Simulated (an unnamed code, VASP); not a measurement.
**AlH5 in VASP and in the unnamed code**

File INCAR:

```
SYSTEM = AlH5
PREC = Accurate
ENCUT = 600
EDIFF = 1E-6
ISMEAR = 0
SIGMA = 0.1
LREAL = .False.
LASPH = .True.
NELM = 60
ALGO = Normal
ISIF = 3
LWAVE = .False.
LCHARG = .False.
GGA = PE
IBRION = 2
NSW = 90
EDIFFG = -0.04
```

The input KPOINTS:

```
regular mesh
0
Gamma
  4 6 6
  0 0 0
```

File POSCAR:

```
AlH5
1.0
    4.4919406100      0.0000000000      0.0000000000
    0.0000000000      3.2061850300      2.1860035800
    0.0000000000     -3.2061850300      2.1860035800
Al H
1 5
Direct
    0.0000000000      0.3447248800      0.3447248800
    0.3890676400      0.4310254400      0.8444107900
    0.6109323600      0.8444107900      0.4310254400
    0.3890676400      0.8444107900      0.4310254400
    0.6109323600      0.4310254400      0.8444107900
    0.0000000000      0.8732553400      0.8732553400
```

Input for the unnamed code:

```yaml
crystal:
  lattice:
    - [4.49194061, 0.0, 0.0]
    - [0.0, 3.20618503, 2.18600358]
    - [0.0, -3.20618503, 2.18600358]
  atoms:
    - { symbol: Al, position: [0.0, 0.34472488, 0.34472488] }
    - { symbol: H, position: [0.38906764, 0.43102544, 0.84441079] }
    - { symbol: H, position: [0.61093236, 0.84441079, 0.43102544] }
    - { symbol: H, position: [0.38906764, 0.84441079, 0.43102544] }
    - { symbol: H, position: [0.61093236, 0.43102544, 0.84441079] }
    - { symbol: H, position: [0.0, 0.87325534, 0.87325534] }
basis:
  ecutwfc: 420
kpoints:
  mp_grid: { grid: [4, 6, 6] }
hamiltonian:
  xc: pbe
scf:
  occupations: { method: gaussian, width: 0.1 }
  lower_state_search: "off"
output:
  forces: true
  stress: true
  eigenvalues: true
relax:
  adjacent_minimum: "off"
  f_tol: 0.04
  max_steps: 70
  cell: { stress_tol: 0.4 }
```

Alike in both runs: task relaxation of cell and atoms; functional PBE; k mesh 4 × 6 × 6; occupations gaussian, width 0.1 eV; no spin polarisation.

|  | VASP | unnamed code |
| --- | --- | --- |
| version | VASP 6.6.1 | unnamed code |
| potentials or method | VASP PAW PBE potentials, release 64 (Al, H), cutoff 600 eV | scalar-relativistic, plane waves, PAW |
| valence electrons in the cell | 8 | 8 |

```csv
,VASP,unnamed code,unnamed code less VASP
"gap on the k mesh at the Fermi level, each at its own relaxed structure (eV)",none,none,-
relaxed volume (Å³/atom),8.57,9.22,+0.650
relaxed length of the cell vector where the two differ most in proportion (Å),3.125,3.743,+0.6189
```

A gap of «none» marks a metal or a gap that the smearing closes. One of these differences is far larger than is usual between the two programs; its cause wasn't traced.

Noted on VASP's run: the volume moved by over 15 %.

Time and hardware:

- unnamed code: 42 s of wall time on 1 thread of an Intel Xeon at 2.7 GHz, started by `dft run input.yaml --threads 1 --pin off --max-ram 2560MiB --backend cpu --events-out ev --progress --plain --runs-dir out`.

Each run was timed once on a host shared with other jobs, which can slow it. The unnamed code's time covers its whole relaxation, of 12 steps. The unnamed code was a development build. These times show the scale of the cost.
